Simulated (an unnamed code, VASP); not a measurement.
# Sn2Te3O: VASP beside the unnamed code

```
CELL_PARAMETERS angstrom
3.50961 2.02627 3.68868
-3.50961 2.02627 3.68868
0.00000 -4.05255 3.68868
ATOMIC_POSITIONS crystal
Sn 0.13370 0.13370 0.13370
Sn 0.86630 0.86630 0.86630
Te 0.00000 0.50000 0.50000
Te 0.50000 0.00000 0.50000
Te 0.50000 0.50000 0.00000
O 0.50000 0.50000 0.50000
```

Change from the starting cell: species swapped into the Dy2Fe3Ni type (R-3m, No. 166).

Alike in both runs: functional PBE; k mesh 6 × 6 × 6; occupations gaussian, width 0.1 eV; no spin polarisation.

The unnamed code relaxed the structure, and its values are those at the end. VASP's run is a single point on that final structure, the one shown.

|  | VASP | unnamed code |
| --- | --- | --- |
| version | VASP 6.6.1 | unnamed code |
| potentials or method | VASP PAW PBE potentials, release 64 (Sn_d, Te, O) | scalar-relativistic, plane waves, PAW |
| plane-wave cutoff (eV) | 600 | 420 |
| valence electrons in the cell | 52 | 82 |

```tsv
	VASP	unnamed code	unnamed code less VASP
gap on the k mesh at the Fermi level (eV)	none	none	-
pressure (GPa)	-0.1	0.0	+0.09
rms of the force components (eV/Å)	0.003	0.003	+0.0004
```

A gap of «none» marks a metal or a gap that the smearing closes. VASP's potentials hold 52 valence electrons a cell and the unnamed code's 82, so a difference there can come from the potentials and not from the codes.

Spin-orbit coupling is off throughout.

Time and hardware:

- unnamed code: 102 s of wall time on 1 thread of an AMD EPYC 9R45 (Zen 5), started by `dft run input.yaml --threads 1 --pin off --max-ram 2560MiB --backend cpu --events-out ev --progress --plain --runs-dir out`.

Each time is that of a single run on a host shared with other jobs, which can slow it. The unnamed code's time covers its whole relaxation, of 15 steps. The unnamed code was a development build. These times show the scale of the cost.
